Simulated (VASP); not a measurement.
Here is a VASP 6.6.1 calculation.

The input INCAR:

```
PREC     = Accurate       # precision mode
ENCUT    = 520            # plane-wave cutoff, eV
EDIFF    = 1E-6           # SCF threshold, eV
ISMEAR   = -1             # smearing method
SIGMA    = 0.01           # smearing width, eV
LREAL    = False          # projectors in reciprocal space
LASPH    = True           # aspherical terms in the spheres
NELM     = 120            # most SCF steps
ALGO     = Normal         # electronic algorithm
ISIF     = 2              # what is computed and relaxed
LWAVE    = False          # write WAVECAR
LCHARG   = False          # write CHGCAR
GGA      = PE             # functional
NELECT   = 152.0        
NBANDS   = 91             # bands
GGA_COMPAT= False
```

KPOINTS

```
Automatic mesh
0
Gamma
  1 1 1
  0.25 0.25 0.25
```

POSCAR

```
Hf4Si3O16
1.0
    6.6465279248      0.0000000000      0.0000000000
    0.0000000000      6.6465279248      0.0000000000
    0.0000000000      0.0000000000      6.0147349639
Hf Si O
4 3 16
Direct
   -0.0004521073      0.0004521073      0.0000000000
    0.5000381293      0.4999618707      0.5000000000
    0.0002613800      0.4999467862      0.2966558810
    0.5000532138     -0.0002613800      0.7033441190
    0.0001291669      0.5003030918      0.7841234566
    0.4996969082     -0.0001291669      0.2158765434
    0.0000360955     -0.0000360955      0.5000000000
    0.0001645940      0.8202865281      0.3238685732
    0.5019729643      0.2922280600      0.7718110351
    0.1795409570      0.4993294577      0.6067442164
    0.6934136926      0.0000909644      0.0555288801
    0.3069320871     -0.0002469951      0.0543936562
    0.8205799306      0.5017348224      0.6065764843
    0.0004355503      0.1799055108      0.3240967012
    0.4990999583      0.7085741724      0.7728231886
    0.2914258276      0.5009000417      0.2271768114
    0.8200944892     -0.0004355503      0.6759032988
    0.0002469951      0.6930679129      0.9456063438
    0.4982651776      0.1794200694      0.3934235157
   -0.0000909644      0.3065863074      0.9444711199
    0.5006705423      0.8204590430      0.3932557836
    0.1797134719     -0.0001645940      0.6761314268
    0.7077719400      0.4980270357      0.2281889649
```

Potentials or basis: VASP PAW PBE potentials, release 64 (Hf_pv, Si, O).

Launch:

```bash
$ cat potpaw_PBE.64/Hf_pv/POTCAR potpaw_PBE.64/Si/POTCAR potpaw_PBE.64/O/POTCAR > POTCAR
$ mpirun -np 1 vasp_std > vasp.out
```

(1) Estimate the largest force.

Answers

(1) 0.229 eV/Å.

Caveat: the cell carries a net charge on a neutralising background, which shifts energy and pressure.

Cost: the PBE single point behind this (23 atoms in its input) took 2 min of wall time on one MPI rank of Intel Xeon (Emerald Rapids). The host was shared, so the time is rough.
